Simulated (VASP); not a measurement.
# PaS (Fm-3m) in VASP: single point with PBE

Aim: the single point of PaS with PBE.

Everything below comes from runs of VASP 6.6.1. Logs are shortened: lines on timing, memory, paths and dates and some standing lists are left out, and cuts for length are marked.

## Step 1: The cell of the first run

It takes space group Fm-3m (No. 225, cubic). The conventional cell has a = 5.762 Å, b = 5.762 Å, c = 5.762 Å, α = 90.00°, β = 90.00°, γ = 90.00°. Within 3.8 Å of Pa (site symmetry m-3m) lie 6 S at 2.88 Å. Within 3.8 Å of S (site symmetry m-3m) lie 6 Pa at 2.88 Å.

## Step 2: Single point, PBE, collinear spin

The input, INCAR:

```
SYSTEM = PaS
PREC     = Accurate       ! precision mode
ENCUT    = 520            ! plane-wave cutoff, eV
EDIFF    = 1E-6           ! SCF threshold, eV
ISMEAR   = 0              ! smearing method
SIGMA    = 0.05           ! smearing width, eV
LREAL    = .False.        ! projectors in reciprocal space
LASPH    = .True.         ! aspherical terms in the spheres
NELM     = 150            ! most SCF steps
ALGO     = Normal         ! electronic algorithm
ISIF     = 2              ! what is computed and relaxed
LWAVE    = .False.        ! write WAVECAR
LCHARG   = .False.        ! write CHGCAR
ISPIN    = 2              ! spin polarisation
MAGMOM   = 2 0            ! initial moments
LORBIT   = 11             ! projections on sites
LMAXMIX  = 6              ! l up to which the mixer works
GGA      = PE             ! functional
NBANDS   = 20             ! bands
```

The input, KPOINTS:

```
regular mesh
0
Gamma
  10 10 10
  0 0 0
```

The input, POSCAR:

```
PaS
1.0
    0.0000000000      2.8811451167      2.8811451167
    2.8811451167      0.0000000000      2.8811451167
    2.8811451167      2.8811451167      0.0000000000
Pa S
1 1
Direct
    0.5000000000      0.5000000000      0.5000000000
    0.0000000000      0.0000000000      0.0000000000
```

Potentials or basis: VASP PAW PBE potentials, release 64 (Pa, S).

Launch:

```console
$ cat potpaw_PBE.64/Pa/POTCAR potpaw_PBE.64/S/POTCAR > POTCAR
$ mpirun -np 1 vasp_std > vasp.out
```

OUTCAR:

```text
SYSTEM = PaS
   PREC = Accurate
   ENCUT = 520
   EDIFF = 1E-6
   ISMEAR = 0
   LREAL = .False.
   LASPH = .True.
   NELM = 150
   ISIF = 2
   ISPIN = 2
   LORBIT = 11
   GGA = PE

 ion  position               nearest neighbor table
   1  0.500  0.500  0.500-   2 2.88   2 2.88   2 2.88   2 2.88   2 2.88   2 2.88
   2  0.000  0.000  0.000-   1 2.88   1 2.88   1 2.88   1 2.88   1 2.88   1 2.88

  LATTYP: Found a face centered cubic cell.
 ALAT       =     5.7622902334

  Lattice vectors:

 A1 = (   0.0000000000,   2.8811451167,   2.8811451167)
 A2 = (   2.8811451167,   0.0000000000,   2.8811451167)
 A3 = (   2.8811451167,   2.8811451167,   0.0000000000)

Analysis of symmetry for initial positions (statically):
=====================================================================
 Subroutine PRICEL returns:
 Original cell was already a primitive cell.

 Routine SETGRP: Setting up the symmetry group for a
 face centered cubic supercell.

 Subroutine GETGRP returns: Found 48 space group operations
 (whereof 48 operations were pure point group operations)
 out of a pool of 48 trial point group operations.

The static configuration has the point symmetry O_h .

Analysis of symmetry for dynamics (positions and initial velocities):
=====================================================================
 Subroutine PRICEL returns:
 Original cell was already a primitive cell.

 Routine SETGRP: Setting up the symmetry group for a
 face centered cubic supercell.

 Subroutine GETGRP returns: Found 48 space group operations
 (whereof 48 operations were pure point group operations)
 out of a pool of 48 trial point group operations.

The dynamic configuration has the point symmetry O_h .

Analysis of structural, dynamic, and magnetic symmetry:
=====================================================================
 Subroutine PRICEL returns:
 Original cell was already a primitive cell.

 Routine SETGRP: Setting up the symmetry group for a
 face centered cubic supercell.

 Subroutine GETGRP returns: Found 48 space group operations
 (whereof 48 operations were pure point group operations)
 out of a pool of 48 trial point group operations.

The overall configuration has the point symmetry O_h .

 Subroutine INISYM returns: Found 48 space group operations
 (whereof 48 operations are pure point group operations),
 and found     1 'primitive' translations

----------------------------------------------------------------------------------------

                                     Primitive cell

  volume of cell :      47.8328

  direct lattice vectors                    reciprocal lattice vectors
     0.000000000  2.881145117  2.881145117    -0.173542109  0.173542109  0.173542109
     2.881145117  0.000000000  2.881145117     0.173542109 -0.173542109  0.173542109
     2.881145117  2.881145117  0.000000000     0.173542109  0.173542109 -0.173542109

  length of vectors
     4.074554499  4.074554499  4.074554499     0.300583750  0.300583750  0.300583750

  position of ions in fractional coordinates (direct lattice)
     0.500000000  0.500000000  0.500000000
     0.000000000  0.000000000  0.000000000

  ion indices of the primitive-cell ions
   primitive index   ion index
                 1           1
                 2           2

----------------------------------------------------------------------------------------

 KPOINTS: regular mesh

Automatic generation of k-mesh.
 Grid dimensions read from file:
 generate k-points for:   10   10   10

 Generating k-lattice:

  Cartesian coordinates                     Fractional coordinates (reciprocal lattice)
    -0.017354211  0.017354211  0.017354211     0.100000000  0.000000000  0.000000000
     0.017354211 -0.017354211  0.017354211     0.000000000  0.100000000  0.000000000
     0.017354211  0.017354211 -0.017354211     0.000000000  0.000000000  0.100000000

  Length of vectors
     0.030058375  0.030058375  0.030058375

  Shift w.r.t. Gamma in fractional coordinates (k-lattice)
     0.000000000  0.000000000  0.000000000

 Subroutine IBZKPT returns following result:
 ===========================================

 Found     47 irreducible k-points:

 Following reciprocal coordinates:
            Coordinates               Weight
  0.000000  0.000000  0.000000      1.000000
  0.100000  0.000000  0.000000      8.000000
  0.200000  0.000000  0.000000      8.000000
  0.300000  0.000000  0.000000      8.000000
  0.400000  0.000000  0.000000      8.000000
  0.500000  0.000000  0.000000      4.000000
[... 16 lines left out ...]
  0.300000  0.300000  0.000000      6.000000
  0.400000  0.300000  0.000000     24.000000
 [... further k-points ...]
   k-points           NKPTS =     47   k-points in BZ     NKDIM =     47   number of bands    NBANDS=     20
   number of dos      NEDOS =    301   number of ions     NIONS =      2
   total plane-waves  NPLWV =  27000
   dimension x,y,z NGX =    30 NGY =   30 NGZ =   30
   dimension x,y,z NGXF=    60 NGYF=   60 NGZF=   60
   ions per type =               1   1
   NGX,Y,Z   is equivalent  to a cutoff of  12.24, 12.24, 12.24 a.u.
   NGXF,Y,Z  is equivalent  to a cutoff of  24.48, 24.48, 24.48 a.u.
 SYSTEM =  PaS
   PREC   = accura    normal or accurate (medium, high low for compatibility)
   ISTART =      0    job   : 0-new  1-cont  2-samecut
   ICHARG =      2    charge: 1-file 2-atom 10-const
   ISPIN  =      2    spin polarized calculation?
   LNONCOLLINEAR =      F non collinear calculations
   LSORBIT =      F    spin-orbit coupling
   LASPH  =      T    aspherical Exc in radial PAW
   ENCUT  =  520.0 eV  38.22 Ry    6.18 a.u.   7.58  7.58  7.58*2*pi/ulx,y,z
   NELM   =    150;   NELMIN=  2; NELMDL= -5     # of ELM steps
   EDIFF  = 0.1E-05   stopping-criterion for ELM
   LREAL  =      F    real-space projection
   EDIFFG = 0.1E-04   stopping-criterion for IOM
   NSW    =      0    number of steps for IOM
   IBRION =     -1    ionic relax: 0-MD 1-quasi-New 2-CG
   NFREE  =      0    steps in history (QN), initial steepest desc. (CG)
   ISIF   =      2    stress and relaxation
   ISYM   =      2    0-nonsym 1-usesym 2-fastsym
   POTIM  = 0.5000    time-step for ionic-motion
   TEBEG  =    0.0;   TEEND  =   0.0 temperature during run
   PSTRESS=    0.0 pullay stress
   NELECT =      19.0000    total number of electrons
   NUPDOWN=      -1.0000    fix difference up-down
   EMIN   =  10.00;   EMAX   =-10.00  energy-range for DOS
   EFERMI =   0.00;   METHOD = LEGACY
   ISMEAR =     0;   SIGMA  =   0.05  broadening in eV -4-tet -1-fermi 0-gaus
   EFERMI_NEDOS =   21; number of points for ismear=-14 and -15
   IALGO  =     38    algorithm
   IMIX   =      4    mixing-type and parameters
     AMIX     =   0.40;   BMIX     =  1.00
     AMIX_MAG =   1.60;   BMIX_MAG =  1.00
  volume/ion in A,a.u.               =      23.92       161.40
  Fermi-wavevector in a.u.,A,eV,Ry     =   1.203421  2.274136 19.704256  1.448222
  Thomas-Fermi vector in A             =   2.339175
   LORBIT       =     11    0 simple, 1 ext, 2 COOP (PROOUT), +10 PAW based schemes
   GGA     = PE    functional components
   LHFCALC =     F    Hartree Fock is set to
   AEXX    =    0.0000 exact exchange contribution
   IVDW    =     0    specifies the selected vdW correction
   LEPSILON=     F    determine dielectric tensor
   LRPA    =     F    only Hartree local field effects (RPA)
 spin polarized calculation
 Gauss-broadening in eV      SIGMA  =   0.05
  energy-cutoff  :      520.00
  volume of cell :       47.83
 maximum number of plane-waves:      1308
   NGX = 15   NGY = 15   NGZ = 15

 number of electron      19.0000000 magnetization       0.7939906

 Free energy of the ion-electron system (eV)
  ---------------------------------------------------
  ext. energy  EPLUGINS =         0.00000000
  ---------------------------------------------------
  free energy    TOTEN  =       -16.43496640 eV

  energy without entropy =      -16.42743179  energy(sigma->0) =      -16.43119909

 E-fermi :   9.8513     XC(G=0): -10.8516

 val. band max:        9.8443803031   @ k =  -0.2000   0.1000   0.0000
 cond. band min:       9.8536955621   @ k =  -0.3000   0.1000   0.0000
 fundamental gap:      0.0093152590
 Fermi energy:         9.8512649280

 spin component 1

 k-point     1 :       0.0000    0.0000    0.0000
  band No.  band energies     occupation
      1     -32.8080      1.00000
      2      -9.0381      1.00000
      3      -9.0381      1.00000
      4      -9.0381      1.00000
      5      -4.8510      1.00000
      6       5.8065      1.00000
[... 12 lines left out ...]
     19      11.6925      0.00000
     20      11.6925      0.00000

 k-point     2 :       0.1000    0.0000    0.0000
  band No.  band energies     occupation
      1     -32.8046      1.00000
      2      -9.1744      1.00000
      3      -9.0446      1.00000
      4      -9.0446      1.00000
      5      -4.6650      1.00000
      6       5.4289      1.00000
[... 12 lines left out ...]
     19      11.8344      0.00000
     20      12.0751      0.00000
[... 465 lines left out ...]
      3      -9.2277      1.00000
      4      -9.2277      1.00000
      5      -4.1599      1.00000
      6       4.2889      1.00000
[... 12 lines left out ...]
     19      13.4335      0.00000
     20      13.4335      0.00000

 k-point    24 :       0.4000    0.3000    0.0000
  band No.  band energies     occupation
      1     -32.7709      1.00000
      2      -9.7306      1.00000
      3      -9.2860      1.00000
      4      -9.2561      1.00000
      5      -4.1702      1.00000
      6       4.6127      1.00000
[... 12 lines left out ...]
     19      13.8184      0.00000
     20      13.9055      0.00000

 [... further k-points ...]

 spin component 2

 k-point     1 :       0.0000    0.0000    0.0000
  band No.  band energies     occupation
      1     -32.4383      1.00000
      2      -8.7414      1.00000
      3      -8.7414      1.00000
      4      -8.7414      1.00000
      5      -4.8297      1.00000
      6       5.8573      1.00000
[... 12 lines left out ...]
     19      11.9488      0.00000
     20      11.9488      0.00000

 k-point     2 :       0.1000    0.0000    0.0000
  band No.  band energies     occupation
      1     -32.4350      1.00000
      2      -8.8851      1.00000
      3      -8.7478      1.00000
      4      -8.7478      1.00000
      5      -4.6382      1.00000
      6       5.4939      1.00000
[... 12 lines left out ...]
     19      12.0727      0.00000
     20      12.3057      0.00000
[... 465 lines left out ...]
      3      -8.9325      1.00000
      4      -8.9325      1.00000
      5      -4.1377      1.00000
      6       4.3714      1.00000
[... 12 lines left out ...]
     19      13.6962      0.00000
     20      13.6962      0.00000

 k-point    24 :       0.4000    0.3000    0.0000
  band No.  band energies     occupation
      1     -32.4007      1.00000
      2      -9.4508      1.00000
      3      -8.9914      1.00000
      4      -8.9609      1.00000
      5      -4.1529      1.00000
      6       4.6993      1.00000
[... 12 lines left out ...]
     19      14.0779      0.00000
     20      14.1734      0.00000

 [... further k-points ...]

------------------------ aborting loop because EDIFF is reached ----------------------------------------

  FORCE on cell =-STRESS in cart. coord.  units (eV):
  Direction    XX          YY          ZZ          XY          YZ          ZX
  --------------------------------------------------------------------------------------
  -------------------------------------------------------------------------------------
  Total       -3.9106539     -3.9106539     -3.9106539      0.0000000     -0.0000000     -0.0000000
  in kB     -130.9889207   -130.9889207   -130.9889207      0.0000000     -0.0000000     -0.0000000
  external PRESSURE =    -130.9889207 kB  Pullay stress =       0.0000000 kB

 VOLUME and BASIS-vectors are now :
 -----------------------------------------------------------------------------
  energy-cutoff  :      520.00
  volume of cell :       47.83
      direct lattice vectors                 reciprocal lattice vectors
     0.000000000  2.881145117  2.881145117    -0.173542109  0.173542109  0.173542109
     2.881145117  0.000000000  2.881145117     0.173542109 -0.173542109  0.173542109
     2.881145117  2.881145117  0.000000000     0.173542109  0.173542109 -0.173542109

 POSITION                                       TOTAL-FORCE (eV/Angst)
 -----------------------------------------------------------------------------------
      2.88115      2.88115      2.88115        -0.000000      0.000000     -0.000000
      0.00000      0.00000      0.00000         0.000000     -0.000000      0.000000
 -----------------------------------------------------------------------------------
    total drift:                               -0.000000     -0.000000      0.000000

  FREE ENERGIE OF THE ION-ELECTRON SYSTEM (eV)
  ---------------------------------------------------
  free  energy   TOTEN  =       -16.4349663962 eV

  energy  without entropy=      -16.4274317893  energy(sigma->0) =      -16.43119909

 total charge

# of ion       s       p       d       f       tot
--------------------------------------------------
    1        2.095   5.854   1.050   1.480  10.479
    2        1.316   2.386   0.000   0.000   3.702
--------------------------------------------------
tot          3.411   8.240   1.050   1.480  14.182

 magnetization (x)

# of ion       s       p       d       f       tot
--------------------------------------------------
    1        0.007   0.011   0.074   0.575   0.667
    2       -0.003  -0.024   0.000   0.000  -0.027
--------------------------------------------------
tot          0.004  -0.013   0.074   0.575   0.640
```

It took 50 s on 1 thread of Intel Xeon 6975P-C (Granite Rapids), shared host; peak memory 0.24 GiB.

Results:

```
Free energy                                           : -16.4350 eV
Pressure                                              : -13.1 GPa
Net moment                                            : 0.79 μB per cell
Site moments                                          : Pa +0.67; S -0.03 μB
Valence electrons inside the program's atomic spheres : Pa 10.48; S 3.70
```

Caveat: the cell stands under tension; spin-orbit coupling is left out, which moves the levels of the heavy elements.
